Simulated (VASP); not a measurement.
Wanted: the native input for a VASP 6.6.1 run.

* Task: single point
* Functional: PBE
* Potentials or basis: VASP PAW PBE potentials, release 64 (Ga_d, N, B, P)
* Cutoff: 520 eV
* k mesh: 12 × 12 × 1
* Occupations: gaussian, width 0.04 eV
* Spin: no spin polarisation
* Dipole correction: yes
* Further INCAR settings: ALGO = Normal; EDIFF = 1e-06; NBANDS = 21; NELMDL = -8

The structure of GaBPN (an interface model) lies in POSCAR:

```
GaBPN
1.0
    3.2128303409      0.0000000000      0.0000000000
   -1.6064151704      2.7823926933      0.0000000000
    0.0000000000      0.0000000000     18.6000000000
Ga N B P
1 1 1 1
Direct
    0.3333333333      0.6666666667      0.3712156830
    0.6666666667      0.3333333333      0.3711678681
    0.0000000000      0.0000000000      0.6288298412
    0.6666666667      0.3333333333      0.6287866077
```

One way to write it, as run:

INCAR

```
ALGO     = Normal         # electronic algorithm
DIPOL    = 0.5 0.5 0.500
EDIFF    = 1E-6           # SCF threshold, eV
ENCUT    = 520            # plane-wave cutoff, eV
GGA      = PE             # functional
GGA_COMPAT= False        
IDIPOL   = 3            
ISIF     = 2              # what is computed and relaxed
ISMEAR   = 0              # smearing method
LASPH    = True           # aspherical terms in the spheres
LCHARG   = True           # write CHGCAR
LDIPOL   = True         
LELF     = True           # ELF
LREAL    = False          # projectors in reciprocal space
LVACPOTAV= True         
LVHAR    = True         
LWAVE    = False          # write WAVECAR
NBANDS   = 21             # bands
NELM     = 120            # most SCF steps
NELMDL   = -8           
PREC     = Accurate       # precision mode
SIGMA    = 0.04           # smearing width, eV
```

KPOINTS

```
k-points
0
Gamma
  12 12 1
```

Potentials or basis: VASP PAW PBE potentials, release 64 (Ga_d, N, B, P).

The run is started by

```sh
$ cat potpaw_PBE.64/Ga_d/POTCAR potpaw_PBE.64/N/POTCAR potpaw_PBE.64/B/POTCAR potpaw_PBE.64/P/POTCAR > POTCAR
$ mpirun -np 1 vasp_std > vasp.out
```

It gave:

```yaml
Band_gap_on_the_k_mesh: 0.88 eV
```

It took 2.2 min on 1 thread of Oxide Virtual Turin-like Processor (shared host), peak memory 0.27 GiB.
